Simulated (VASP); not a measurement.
**Ba: single point with PBE**

The system is Ba.

```
Ba
1.0
     0.00000    3.15349    3.15349
     3.15349    0.00000    3.15349
     3.15349    3.15349    0.00000
Ba
1
Direct
  0.00000 0.00000 0.00000
```

This isn't the form of Ba at room conditions, which is bcc.

| Quantity | Value |
| --- | --- |
| Program | VASP 6.6.1 |
| Task | single point |
| Functional | PBE |
| Potentials or basis | VASP PAW PBE potentials, release 64 (Ba_sv) |
| Cutoff | 500 eV |
| k mesh | 4 × 4 × 4 |
| Occupations | fermi-dirac, width 0.15 eV |
| Spin | non-collinear spin, zero start, spin-orbit coupling |
| Starting moments | [[0, 0, 0]] μB |
| Dipole correction | no |
| Further INCAR settings | ALGO = Normal; EDIFF = 1e-06; NBANDS = 21 |

| Quantity | Value |
| --- | --- |
| Pressure | 0.4 GPa |
| Net moment | 0.00 μB per cell |
| Valence electrons inside the program's atomic spheres | Ba 7.89 |

Moments on the atoms (μB; x, y, z):
```
Ba  0.00 0.00 0.00
```

It took 37 s on 1 thread of AMD EPYC 7R13 Processor (Zen 3), with other jobs on the host, peak memory 0.32 GiB.

Caveat: the k points lie up to 0.43 Å⁻¹ apart.
